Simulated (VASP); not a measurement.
# NaAu (R-3m) in VASP: further runs

NaAu is run at these levels: PBE; tasks: single point, relaxation of cell and atoms.

Program: VASP 6.6.1. These are calculated values, not measurements. Logs are shortened: lines on timing, memory, paths and dates and some standing lists are left out, and cuts for length are marked.

## (1) The cell of the first run

It takes space group R-3m (No. 166, trigonal). Conventional cell: a = 4.434 Å, b = 4.434 Å, c = 9.485 Å, α = 90.00°, β = 90.00°, γ = 120.00°. Within 4.1 Å of Na (site symmetry -3m) lie 6 Au at 3.01 Å and 6 Na at 4.07 Å. Within 4.1 Å of Au (site symmetry -3m) lie 6 Na at 3.01 Å and 6 Au at 4.07 Å.

The cell was generated, and may not be a known phase.

## (2) Single point, PBE

Input file INCAR:

```
PREC     = Accurate       # precision mode
ENCUT    = 500            # plane-wave cutoff, eV
EDIFF    = 1E-6           # SCF threshold, eV
ISMEAR   = 0              # smearing method
SIGMA    = 0.1            # smearing width, eV
LREAL    = F              # projectors in reciprocal space
LASPH    = T              # aspherical terms in the spheres
NELM     = 120            # most SCF steps
ALGO     = Normal         # electronic algorithm
ISIF     = 2              # what is computed and relaxed
LWAVE    = F              # write WAVECAR
LCHARG   = F              # write CHGCAR
GGA      = PE             # functional
NBANDS   = 16             # bands
GGA_COMPAT= F
```

Input file KPOINTS:

```
Automatic mesh
0
Gamma
  6 6 6
```

Input file POSCAR:

```
NaAu
1.0
    2.2167525480      1.2798426803      3.1615032130
   -2.2167525480      1.2798426803      3.1615032130
    0.0000000000     -2.5596853607      3.1615032130
Na Au
1 1
Direct
    0.5000000000      0.5000000000      0.5000000000
    0.0000000000      0.0000000000      0.0000000000
```

Potentials or basis: VASP PAW PBE potentials, release 64 (Na_pv, Au).

Launch:

```sh
> cat potpaw_PBE.64/Na_pv/POTCAR potpaw_PBE.64/Au/POTCAR > POTCAR
> mpirun -np 1 vasp_std > vasp.out
```

OUTCAR:

```text
PREC = Accurate
   ENCUT = 500
   EDIFF = 1E-6
   ISMEAR = 0
   LREAL = F
   LASPH = T
   NELM = 120
   ISIF = 2
   GGA = PE

 ion  position               nearest neighbor table
   1  0.500  0.500  0.500-   2 3.01   2 3.01   2 3.01   2 3.01   2 3.01   2 3.01
   2  0.000  0.000  0.000-   1 3.01   1 3.01   1 3.01   1 3.01   1 3.01   1 3.01

  LATTYP: Found a trigonal (rhomboedric) cell.
 ALAT       =     4.0678116612
 COS(alpha) =     0.4060597542

  Lattice vectors:

 A1 = (   2.2167525480,   1.2798426803,   3.1615032130)
 A2 = (  -2.2167525480,   1.2798426803,   3.1615032130)
 A3 = (   0.0000000000,  -2.5596853607,   3.1615032130)

Analysis of symmetry for initial positions (statically):
=====================================================================
 Subroutine PRICEL returns:
 Original cell was already a primitive cell.

 Routine SETGRP: Setting up the symmetry group for a
 trigonal (rhombohedral) supercell.

 Subroutine GETGRP returns: Found 12 space group operations
 (whereof 12 operations were pure point group operations)
 out of a pool of 12 trial point group operations.

The static configuration has the point symmetry D_3d.

Analysis of symmetry for dynamics (positions and initial velocities):
=====================================================================
 Subroutine PRICEL returns:
 Original cell was already a primitive cell.

 Routine SETGRP: Setting up the symmetry group for a
 trigonal (rhombohedral) supercell.

 Subroutine GETGRP returns: Found 12 space group operations
 (whereof 12 operations were pure point group operations)
 out of a pool of 12 trial point group operations.

The dynamic configuration has the point symmetry D_3d.

 Subroutine INISYM returns: Found 12 space group operations
 (whereof 12 operations are pure point group operations),
 and found     1 'primitive' translations

----------------------------------------------------------------------------------------

                                     Primitive cell

  volume of cell :      53.8169

  direct lattice vectors                    reciprocal lattice vectors
     2.216752548  1.279842680  3.161503213     0.225555171  0.130224339  0.105435077
    -2.216752548  1.279842680  3.161503213    -0.225555171  0.130224339  0.105435077
     0.000000000 -2.559685361  3.161503213     0.000000000 -0.260448677  0.105435077

  length of vectors
     4.067811661  4.067811661  4.067811661     0.280980549  0.280980549  0.280980549

  position of ions in fractional coordinates (direct lattice)
[... 79 lines left out ...]
   EDIFF  = 0.1E-05   stopping-criterion for ELM
   LREAL  =      F    real-space projection
   EDIFFG = 0.1E-04   stopping-criterion for IOM
   NSW    =      0    number of steps for IOM
   IBRION =     -1    ionic relax: 0-MD 1-quasi-New 2-CG
   NFREE  =      0    steps in history (QN), initial steepest desc. (CG)
   ISIF   =      2    stress and relaxation
   ISYM   =      2    0-nonsym 1-usesym 2-fastsym
   POTIM  = 0.5000    time-step for ionic-motion
   TEBEG  =    0.0;   TEEND  =   0.0 temperature during run
   PSTRESS=    0.0 pullay stress
   NELECT =      18.0000    total number of electrons
   NUPDOWN=      -1.0000    fix difference up-down
   EMIN   =  10.00;   EMAX   =-10.00  energy-range for DOS
   EFERMI =   0.00;   METHOD = LEGACY
   ISMEAR =     0;   SIGMA  =   0.10  broadening in eV -4-tet -1-fermi 0-gaus
   EFERMI_NEDOS =   21; number of points for ismear=-14 and -15
   IALGO  =     38    algorithm
   IMIX   =      4    mixing-type and parameters
     AMIX     =   0.40;   BMIX     =  1.00
     AMIX_MAG =   1.60;   BMIX_MAG =  1.00
  volume/ion in A,a.u.               =      26.91       181.59
  Fermi-wavevector in a.u.,A,eV,Ry     =   1.136387  2.147459 17.570217  1.291375
  Thomas-Fermi vector in A             =   2.273092
   LORBIT       =      0    0 simple, 1 ext, 2 COOP (PROOUT), +10 PAW based schemes
   GGA     = PE    functional components
   LHFCALC =     F    Hartree Fock is set to
   AEXX    =    0.0000 exact exchange contribution
   IVDW    =     0    specifies the selected vdW correction
   LEPSILON=     F    determine dielectric tensor
   LRPA    =     F    only Hartree local field effects (RPA)
 non-spin polarized calculation
 Gauss-broadening in eV      SIGMA  =   0.10
  energy-cutoff  :      500.00
  volume of cell :       53.82
 maximum number of plane-waves:      1382
 NGX is ok and might be reduce to    30

 number of electron      17.9999992 magnetization

 Free energy of the ion-electron system (eV)
  ---------------------------------------------------
  ext. energy  EPLUGINS =         0.00000000
  ---------------------------------------------------
  free energy    TOTEN  =        -4.81061965 eV

  energy without entropy =       -4.81061965  energy(sigma->0) =       -4.81061965

 E-fermi :   1.5673     XC(G=0):  -8.5118

 val. band max:        1.1796621816   @ k =  -0.3333   0.5000   0.3333
 cond. band min:       1.9469475773   @ k =   0.5000   0.0000  -0.0000
 fundamental gap:      0.7672853957
 Fermi energy:         1.5672650538

 k-point     1 :       0.0000    0.0000    0.0000
  band No.  band energies     occupation
      1     -21.6453      2.00000
      2     -21.6338      2.00000
      3     -21.6338      2.00000
      4      -2.7025      2.00000
      5      -0.9503      2.00000
      6      -0.9503      2.00000
[... 433 lines left out ...]
      3     -21.6384      2.00000
      4      -1.1536      2.00000
      5      -1.0064      2.00000
      6      -0.7442      2.00000
[... 8 lines left out ...]
     15      14.0575      0.00000
     16      16.4446      0.00000

 [... further k-points ...]

------------------------ aborting loop because EDIFF is reached ----------------------------------------

  FORCE on cell =-STRESS in cart. coord.  units (eV):
  Direction    XX          YY          ZZ          XY          YZ          ZX
  --------------------------------------------------------------------------------------
  -------------------------------------------------------------------------------------
  Total        0.0533690      0.0533690      0.0757011      0.0000000     -0.0000000     -0.0000000
  in kB        1.5888433      1.5888433      2.2536910      0.0000000     -0.0000000     -0.0000000
  external PRESSURE =       1.8104592 kB  Pullay stress =       0.0000000 kB

 VOLUME and BASIS-vectors are now :
 -----------------------------------------------------------------------------
  energy-cutoff  :      500.00
  volume of cell :       53.82
      direct lattice vectors                 reciprocal lattice vectors
     2.216752548  1.279842680  3.161503213     0.225555171  0.130224339  0.105435077
    -2.216752548  1.279842680  3.161503213    -0.225555171  0.130224339  0.105435077
     0.000000000 -2.559685361  3.161503213     0.000000000 -0.260448677  0.105435077

 POSITION                                       TOTAL-FORCE (eV/Angst)
 -----------------------------------------------------------------------------------
      0.00000     -0.00000      4.74225         0.000000     -0.000000     -0.000000
      0.00000      0.00000      0.00000        -0.000000      0.000000      0.000000
 -----------------------------------------------------------------------------------
    total drift:                               -0.000000      0.000000      0.000000

  FREE ENERGIE OF THE ION-ELECTRON SYSTEM (eV)
  ---------------------------------------------------
  free  energy   TOTEN  =        -4.8106196460 eV

  energy  without entropy=       -4.8106196451  energy(sigma->0) =       -4.81061965
```

Wall time 15 s (1 thread of Intel Xeon (Emerald Rapids), shared host); peak memory 0.18 GiB.

What came out:

```
Free energy            : -4.8106 eV
Pressure               : 0.2 GPa
Band gap on the k mesh : 0.77 eV (least direct gap 1.48 eV)
```

Caveat: spin-orbit coupling is left out, which moves the levels of the heavy elements. A k mesh can miss the band edges.

## (3) Relaxation of cell and atoms, PBE

This run uses another cell than the first one, of 21.38 Å³/atom.

Input file INCAR:

```
PREC     = Accurate       # precision mode
ENCUT    = 500            # plane-wave cutoff, eV
EDIFF    = 1E-7           # SCF threshold, eV
ISMEAR   = 0              # smearing method
SIGMA    = 0.1            # smearing width, eV
LREAL    = False          # projectors in reciprocal space
LASPH    = True           # aspherical terms in the spheres
NELM     = 120            # most SCF steps
ALGO     = Normal         # electronic algorithm
ISIF     = 3              # what is computed and relaxed
LWAVE    = False          # write WAVECAR
LCHARG   = False          # write CHGCAR
GGA      = PE             # functional
IBRION   = 2              # ionic algorithm
NSW      = 90             # ionic steps
EDIFFG   = -0.04          # ionic threshold
GGA_COMPAT= False        
NELMIN   = 4
```

KPOINTS is that of step 2.

Input file POSCAR:

```
NaAu
1.0
    2.0451821000      1.1807864400      2.9506544700
   -2.0451821000      1.1807864400      2.9506544700
    0.0000000000     -2.3615728800      2.9506544700
Na Au
1 1
Direct
    0.5000000000      0.5000000000      0.5000000000
    0.0000000000      0.0000000000      0.0000000000
```

Potentials or basis: VASP PAW PBE potentials, release 64 (Na_pv, Au).

Launch:

```sh
> cat potpaw_PBE.64/Na_pv/POTCAR potpaw_PBE.64/Au/POTCAR > POTCAR
> mpirun -np 1 vasp_std > vasp.out
```

Wall time 28 s (1 thread of Intel Xeon 8481C, shared host); peak memory 0.17 GiB.

It converged, with:

```
Free energy                           : -4.8052 eV
Relaxed volume                        : 26.98 Å³/atom
Relaxed cell                          : a = 4.065 Å, b = 4.065 Å, c = 4.065 Å, α = 66.31°, β = 66.31°, γ = 66.31°
Space group after relaxing (to 0.1 Å) : R-3m (No. 166)
Energy gained by relaxing             : 111.3 meV/atom
Ionic steps                           : 4
Pressure after relaxing               : 0.1 GPa
Band gap on the k mesh                : 0.75 eV (least direct gap 1.47 eV)
```

Stress tensor (GPa, compression positive):
```
0.04 0.00 0.00
0.00 0.04 0.00
0.00 0.00 0.12
```

The path:
```
step  energy change (eV)  largest force (eV/Å)  pressure (GPa)  volume (Å³)
   1              0.0000                0.0000            7.75        42.75
   2             -0.1944                0.0000            2.10        49.48
   3             -0.2205                0.0000            0.51        52.77
   4             -0.2226                0.0000            0.06        53.95
```

Final structure:
```
Na Au
1.0
     2.22295    1.28342    3.15183
    -2.22295    1.28342    3.15183
     0.00000   -2.56684    3.15183
Na Au
1 1
Direct
  0.50000 0.50000 0.50000
  0.00000 0.00000 0.00000
```

Levels at points of the mesh, in eV from the valence-band top:
```tsv
k point	band 5	band 6	band 7	band 8	band 9	band 10	band 11	band 12	band 13
(0.00, 0.00, 0.00)	-2.14	-2.14	-1.96	-1.96	-1.88	8.17	8.17	9.31	11.26
(0.50, 0.00, 0.00)	-2.16	-1.98	-1.83	-1.68	-0.82	0.75	7.34	8.20	10.32
(0.50, 0.50, 0.00)	-2.34	-1.86	-1.66	-1.58	-0.07	1.63	4.47	6.09	7.70
(0.50, 0.50, 0.50)	-2.17	-2.17	-1.62	-1.62	-0.05	1.42	6.53	6.53	9.19
```

Caveat: the volume moved by over 15 % at a fixed basis, so the end points are rough; spin-orbit coupling is left out, which moves the levels of the heavy elements.
